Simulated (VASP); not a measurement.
# Te2Mo: single point with PBE+D3(BJ)

Te2Mo, a slab with vacuum:

```xyz
3
Lattice="3.2940 0.0000 0.0000 -1.6470 2.8527 0.0000 0.0000 0.0000 32.0000" Properties=species:S:1:pos:R:3 pbc="T T T"
Mo    0.0000    0.0000   16.0000
Te    0.0000    1.9018   17.6750
Te    0.0000    1.9018   14.3250
```

```yaml
Program: VASP 6.6.1
Task: single point
Functional: PBE
Dispersion: D3(BJ)
Potentials_or_basis: VASP PAW PBE potentials, release 64 (Mo_sv, Te)
Cutoff: 400 eV
k_mesh: 9 × 9 × 1
Occupations: gaussian, width 0.02 eV
Spin: no spin polarisation
```

```yaml
Largest_force: 4.355 eV/Å
Band_gap_on_the_k_mesh: 1.44 eV (least direct gap 1.51 eV)
Dispersion_energy_per_atom: -0.469 eV
```

Forces on the atoms (eV/Å):
```
Mo   0.000  0.000  0.000
Te   0.000  0.000  4.355
Te   0.000  0.000 -4.355
```

Levels at points of the mesh, in eV from the valence-band top:
```
           k point  band 10  band 11  band 12  band 13  band 14  band 15  band 16  band 17
(0.00, 0.00, 0.00)    -1.88    -0.99    -0.99    -0.70     4.28     4.28     4.44     4.59
```

It took 80 s on 1 thread of Intel Xeon 8481C, on a shared host, peak memory 0.36 GiB.

Caveat: spin-orbit coupling is left out, which moves the levels of the heavy elements.
